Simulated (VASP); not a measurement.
# LiNbO3 (R-3) in VASP: single point with LDA

Aim: the single point of LiNbO3 with LDA.

Everything below comes from runs of VASP 6.6.1. Logs are shortened: lines on timing, memory, paths and dates and some standing lists are left out, and cuts for length are marked.

## (1) The cell of the first run

The structure is trigonal, space group R-3 (No. 148). Conventional cell: a = 5.146 Å, b = 5.146 Å, c = 13.859 Å, α = 90.00°, β = 90.00°, γ = 120.00°. Within 2.8 Å of Li (site symmetry 3) lie 6 O at 2.12 to 2.16 Å. Nb (site symmetry 3) has 6 O at 1.88 to 2.10 Å within 2.5 Å. O (site symmetry 1) has 2 Nb at 1.88 to 2.10 Å and 2 Li at 2.12 to 2.16 Å and 3 O at 2.58 to 2.69 Å within 2.7 Å.

## (2) Single point, LDA (atoms displaced along a vibrational mode)

The input, INCAR:

```
  PREC = Accurate
  ENCUT = 910
  EDIFF = 1E-6
  ISMEAR = 0
  SIGMA = 0.05
  LREAL = False
  LASPH = True
  NELM = 120
  ALGO = Normal
  ISIF = 2
  LWAVE = False
  LCHARG = True
  GGA = CA
  LELF = True
  LVHAR = True
  NBANDS = 45
  GGA_COMPAT = False
```

The input, KPOINTS:

```
regular mesh
0
Gamma
  6 6 6
```

The input, POSCAR:

```
LiNbO3
1.0
    2.5728411689      1.4854305414      4.6197937252
   -2.5728411689      1.4854305414      4.6197937252
    0.0000000000     -2.9708610829      4.6197937252
Li Nb O
2 2 6
Direct
    0.3545502027      0.3545502027      0.3545502027
    0.6454497973      0.6454497973      0.6454497973
    0.1442820226      0.1442820226      0.1442820226
    0.8557179774      0.8557179774      0.8557179774
    0.5604265991      0.9592889708      0.2182441776
    0.2182441776      0.5604265991      0.9592889708
    0.9592889708      0.2182441776      0.5604265991
    0.4395734009      0.0407110292      0.7817558224
    0.7817558224      0.4395734009      0.0407110292
    0.0407110292      0.7817558224      0.4395734009
```

Potentials or basis: VASP PAW LDA potentials, release 64 (Li_sv, Nb_sv, O_h).

Started as:

```bash
> cat potpaw_LDA.64/Li_sv/POTCAR potpaw_LDA.64/Nb_sv/POTCAR potpaw_LDA.64/O_h/POTCAR > POTCAR
> mpirun -np 1 vasp_std > vasp.out
```

OUTCAR:

```text
PREC = Accurate
   ENCUT = 910
   EDIFF = 1E-6
   ISMEAR = 0
   LREAL = False
   LASPH = True
   NELM = 120
   ISIF = 2
   GGA = CA

 ion  position               nearest neighbor table
   1  0.355  0.355  0.355-
   2  0.645  0.645  0.645-
   3  0.144  0.144  0.144-  10 1.88   8 1.88   9 1.88   6 2.10   7 2.10   5 2.10   4 3.03   4 3.03
                             4 3.03
   4  0.856  0.856  0.856-   7 1.88   5 1.88   6 1.88   9 2.10  10 2.10   8 2.10   3 3.03   3 3.03
                             3 3.03
   5  0.560  0.959  0.218-   4 1.88   3 2.10
   6  0.218  0.560  0.959-   4 1.88   3 2.10
   7  0.959  0.218  0.560-   4 1.88   3 2.10
   8  0.440  0.041  0.782-   3 1.88   4 2.10
   9  0.782  0.440  0.041-   3 1.88   4 2.10
  10  0.041  0.782  0.440-   3 1.88   4 2.10

  LATTYP: Found a trigonal (rhomboedric) cell.
 ALAT       =     5.4925867892
 COS(alpha) =     0.5611641569

  Lattice vectors:

 A1 = (   2.5728411689,   1.4854305414,   4.6197937252)
 A2 = (  -2.5728411689,   1.4854305414,   4.6197937252)
 A3 = (   0.0000000000,  -2.9708610829,   4.6197937252)

Analysis of symmetry for initial positions (statically):
=====================================================================
 Subroutine PRICEL returns:
 Original cell was already a primitive cell.

 Routine SETGRP: Setting up the symmetry group for a
 trigonal (rhombohedral) supercell.

 Subroutine GETGRP returns: Found  6 space group operations
 (whereof  6 operations were pure point group operations)
 out of a pool of 12 trial point group operations.

The static configuration has the point symmetry S_6 .

Analysis of symmetry for dynamics (positions and initial velocities):
=====================================================================
 Subroutine PRICEL returns:
 Original cell was already a primitive cell.

 Routine SETGRP: Setting up the symmetry group for a
 trigonal (rhombohedral) supercell.

 Subroutine GETGRP returns: Found  6 space group operations
 (whereof  6 operations were pure point group operations)
 out of a pool of 12 trial point group operations.

The dynamic configuration has the point symmetry S_6 .

 Subroutine INISYM returns: Found  6 space group operations
 (whereof  6 operations are pure point group operations),
 and found     1 'primitive' translations

----------------------------------------------------------------------------------------

                                     Primitive cell

  volume of cell :     105.9349

  direct lattice vectors                    reciprocal lattice vectors
     2.572841169  1.485430541  4.619793725     0.194337686  0.112200916  0.072153294
    -2.572841169  1.485430541  4.619793725    -0.194337686  0.112200916  0.072153294
     0.000000000 -2.970861083  4.619793725     0.000000000 -0.224401831  0.072153294

  length of vectors
     5.492586789  5.492586789  5.492586789     0.235716524  0.235716524  0.235716524

  position of ions in fractional coordinates (direct lattice)
     0.354550203  0.354550203  0.354550203
     0.645449797  0.645449797  0.645449797
     0.144282023  0.144282023  0.144282023
     0.855717977  0.855717977  0.855717977
     0.560426599  0.959288971  0.218244178
     0.218244178  0.560426599  0.959288971
     0.959288971  0.218244178  0.560426599
     0.439573401  0.040711029  0.781755822
     0.781755822  0.439573401  0.040711029
     0.040711029  0.781755822  0.439573401

  ion indices of the primitive-cell ions
   primitive index   ion index
                 1           1
                 2           2
                 3           3
                 4           4
                 5           5
                 6           6
                 7           7
                 8           8
                 9           9
                10          10

----------------------------------------------------------------------------------------

 KPOINTS: regular mesh

Automatic generation of k-mesh.
 Grid dimensions read from file:
 generate k-points for:    6    6    6

 Generating k-lattice:

  Cartesian coordinates                     Fractional coordinates (reciprocal lattice)
     0.032389614  0.018700153  0.012025549     0.166666667  0.000000000  0.000000000
    -0.032389614  0.018700153  0.012025549     0.000000000  0.166666667  0.000000000
     0.000000000 -0.037400305  0.012025549     0.000000000  0.000000000  0.166666667

  Length of vectors
     0.039286087  0.039286087  0.039286087

  Shift w.r.t. Gamma in fractional coordinates (k-lattice)
     0.000000000  0.000000000  0.000000000

 Subroutine IBZKPT returns following result:
 ===========================================

 Found     40 irreducible k-points:

 Following reciprocal coordinates:
            Coordinates               Weight
  0.000000  0.000000  0.000000      1.000000
  0.166667  0.000000 -0.000000      6.000000
  0.333333  0.000000  0.000000      6.000000
  0.500000  0.000000  0.000000      3.000000
  0.166667  0.166667 -0.000000      6.000000
  0.333333  0.166667  0.000000      6.000000
[... 16 lines left out ...]
  0.333333  0.333333  0.166667      6.000000
  0.500000  0.333333  0.166667      6.000000
 [... further k-points ...]
   k-points           NKPTS =     40   k-points in BZ     NKDIM =     40   number of bands    NBANDS=     45
   number of dos      NEDOS =    301   number of ions     NIONS =     10
   total plane-waves  NPLWV = 157464
   dimension x,y,z NGX =    54 NGY =   54 NGZ =   54
   dimension x,y,z NGXF=   108 NGYF=  108 NGZF=  108
   ions per type =               2   2   6
   NGX,Y,Z   is equivalent  to a cutoff of  16.34, 16.34, 16.34 a.u.
   NGXF,Y,Z  is equivalent  to a cutoff of  32.69, 32.69, 32.69 a.u.
 SYSTEM =  unknown system
   PREC   = accura    normal or accurate (medium, high low for compatibility)
   ISTART =      0    job   : 0-new  1-cont  2-samecut
   ICHARG =      2    charge: 1-file 2-atom 10-const
   ISPIN  =      1    spin polarized calculation?
   LNONCOLLINEAR =      F non collinear calculations
   LSORBIT =      F    spin-orbit coupling
   LASPH  =      T    aspherical Exc in radial PAW
   ENCUT  =  910.0 eV  66.88 Ry    8.18 a.u.  13.51 13.51 13.51*2*pi/ulx,y,z
   NELM   =    120;   NELMIN=  2; NELMDL= -5     # of ELM steps
   EDIFF  = 0.1E-05   stopping-criterion for ELM
   LREAL  =      F    real-space projection
   EDIFFG = 0.1E-04   stopping-criterion for IOM
   NSW    =      0    number of steps for IOM
   IBRION =     -1    ionic relax: 0-MD 1-quasi-New 2-CG
   NFREE  =      0    steps in history (QN), initial steepest desc. (CG)
   ISIF   =      2    stress and relaxation
   ISYM   =      2    0-nonsym 1-usesym 2-fastsym
   POTIM  = 0.5000    time-step for ionic-motion
   TEBEG  =    0.0;   TEEND  =   0.0 temperature during run
   PSTRESS=    0.0 pullay stress
   NELECT =      68.0000    total number of electrons
   NUPDOWN=      -1.0000    fix difference up-down
   EMIN   =  10.00;   EMAX   =-10.00  energy-range for DOS
   EFERMI =   0.00;   METHOD = LEGACY
   ISMEAR =     0;   SIGMA  =   0.05  broadening in eV -4-tet -1-fermi 0-gaus
   EFERMI_NEDOS =   21; number of points for ismear=-14 and -15
   IALGO  =     38    algorithm
   IMIX   =      4    mixing-type and parameters
     AMIX     =   0.40;   BMIX     =  1.00
     AMIX_MAG =   1.60;   BMIX_MAG =  1.00
  volume/ion in A,a.u.               =      10.59        71.49
  Fermi-wavevector in a.u.,A,eV,Ry     =   1.412206  2.668683 27.134453  1.994326
  Thomas-Fermi vector in A             =   2.533979
   LORBIT       =      0    0 simple, 1 ext, 2 COOP (PROOUT), +10 PAW based schemes
   GGA     = CA    functional components
   LHFCALC =     F    Hartree Fock is set to
   AEXX    =    0.0000 exact exchange contribution
   IVDW    =     0    specifies the selected vdW correction
   LEPSILON=     F    determine dielectric tensor
   LRPA    =     F    only Hartree local field effects (RPA)
 non-spin polarized calculation
 Gauss-broadening in eV      SIGMA  =   0.05
  energy-cutoff  :      910.00
  volume of cell :      105.93
 maximum number of plane-waves:      6641
   NGX = 27   NGY = 27   NGZ = 27

 number of electron      68.0000000 magnetization

 Free energy of the ion-electron system (eV)
  ---------------------------------------------------
  ext. energy  EPLUGINS =         0.00000000
  ---------------------------------------------------
  free energy    TOTEN  =       -87.27274997 eV

  energy without entropy =      -87.27274997  energy(sigma->0) =      -87.27274997

 E-fermi :   3.9073     XC(G=0): -11.3044

 val. band max:        3.6058586785   @ k =  -0.3333  -0.3333   0.1667
 cond. band min:       7.5564947529   @ k =  -0.3333   0.1667   0.1667
 fundamental gap:      3.9506360744
 Fermi energy:         3.9072618675

 k-point     1 :       0.0000    0.0000    0.0000
  band No.  band energies     occupation
      1     -49.9882      2.00000
      2     -49.8848      2.00000
      3     -37.5735      2.00000
      4     -37.5585      2.00000
      5     -26.7355      2.00000
      6     -26.7355      2.00000
[... 37 lines left out ...]
     44      12.5860      0.00000
     45      12.5862      0.00000

 k-point     2 :       0.1667    0.0000   -0.0000
  band No.  band energies     occupation
      1     -49.9822      2.00000
      2     -49.8909      2.00000
      3     -37.5726      2.00000
      4     -37.5594      2.00000
      5     -26.7492      2.00000
      6     -26.7175      2.00000
[... 37 lines left out ...]
     44      12.5918      0.00000
     45      12.6137      0.00000

 k-point     3 :       0.3333    0.0000    0.0000
  band No.  band energies     occupation
      1     -49.9666      2.00000
      2     -49.9067      2.00000
      3     -37.5703      2.00000
      4     -37.5617      2.00000
      5     -26.7744      2.00000
      6     -26.6722      2.00000
[... 37 lines left out ...]
     44      12.6516      0.00000
     45      12.8489      0.00000

 k-point     4 :       0.5000    0.0000    0.0000
  band No.  band energies     occupation
      1     -49.9541      2.00000
      2     -49.9192      2.00000
      3     -37.5686      2.00000
      4     -37.5635      2.00000
      5     -26.7860      2.00000
      6     -26.6407      2.00000
[... 901 lines left out ...]
     44      12.5478      0.00000
     45      12.8638      0.00000

 k-point    23 :       0.3333    0.3333    0.1667
  band No.  band energies     occupation
      1     -49.9818      2.00000
      2     -49.8912      2.00000
      3     -37.5726      2.00000
      4     -37.5595      2.00000
      5     -26.7515      2.00000
      6     -26.7181      2.00000
[... 37 lines left out ...]
     44      12.4717      0.00000
     45      12.6470      0.00000

 k-point    24 :       0.5000    0.3333    0.1667
  band No.  band energies     occupation
      1     -49.9707      2.00000
      2     -49.9024      2.00000
      3     -37.5710      2.00000
      4     -37.5611      2.00000
      5     -26.7746      2.00000
      6     -26.6799      2.00000
[... 37 lines left out ...]
     44      12.4485      0.00000
     45      12.6245      0.00000

 [... further k-points ...]
[... 5 lines left out ...]
  --------------------------------------------------------------------------------------
  -------------------------------------------------------------------------------------
  Total        0.0152606      0.0152606     -0.1095522     -0.0000000      0.0000000      0.0000000
  in kB        0.2308039      0.2308039     -1.6568855     -0.0000000      0.0000000      0.0000000
  external PRESSURE =      -0.3984259 kB  Pullay stress =       0.0000000 kB

 VOLUME and BASIS-vectors are now :
 -----------------------------------------------------------------------------
  energy-cutoff  :      910.00
  volume of cell :      105.93
      direct lattice vectors                 reciprocal lattice vectors
     2.572841169  1.485430541  4.619793725     0.194337686  0.112200916  0.072153294
    -2.572841169  1.485430541  4.619793725    -0.194337686  0.112200916  0.072153294
     0.000000000 -2.970861083  4.619793725     0.000000000 -0.224401831  0.072153294

 POSITION                                       TOTAL-FORCE (eV/Angst)
 -----------------------------------------------------------------------------------
      0.00000     -0.00000      4.91385         0.000000     -0.000000      0.054083
      0.00000     -0.00000      8.94553         0.000000      0.000000     -0.054083
      0.00000     -0.00000      1.99966         0.000000      0.000000     -0.042411
      0.00000     -0.00000     11.85972         0.000000     -0.000000      0.042411
     -1.02621      1.60906      8.02902         0.023264     -0.049880     -0.009205
     -0.88038     -1.69325      8.02902         0.031565      0.045087     -0.009205
      1.90659      0.08419      8.02902        -0.054829      0.004792     -0.009205
      1.02621     -1.60906      5.83037        -0.023264      0.049880      0.009205
      0.88038      1.69325      5.83037        -0.031565     -0.045087      0.009205
     -1.90659     -0.08419      5.83037         0.054829     -0.004792      0.009205
 -----------------------------------------------------------------------------------
    total drift:                               -0.000000      0.000000     -0.000000

  FREE ENERGIE OF THE ION-ELECTRON SYSTEM (eV)
  ---------------------------------------------------
  free  energy   TOTEN  =       -87.2727499657 eV

  energy  without entropy=      -87.2727499657  energy(sigma->0) =      -87.27274997
```

Run time: 9 min. Hardware: 1 thread of Intel Xeon Platinum 8488C (Sapphire Rapids), shared host; peak memory 0.53 GiB.

What came out:

| Quantity | Value |
| --- | --- |
| Free energy | -87.2727 eV |
| Pressure | 0.0 GPa |
| Largest force | 0.056 eV/Å |
| Band gap on the k mesh | 3.95 eV (least direct gap 3.97 eV) |

Forces in eV/Å, atoms in the order of the input:
```
Li   0.000  0.000  0.054
Li   0.000  0.000 -0.054
Nb   0.000  0.000 -0.042
Nb   0.000  0.000  0.042
O    0.023 -0.050 -0.009
O    0.032  0.045 -0.009
O   -0.055  0.005 -0.009
O   -0.023  0.050  0.009
O   -0.032 -0.045  0.009
O    0.055 -0.005  0.009
```

Caveat: the cell differs from its parent crystal (atoms displaced along a vibrational mode); the cutoff is under 1.25 times the usual one of these potentials, so pressure, stress and relaxed cells hold a basis-set (Pulay) error.
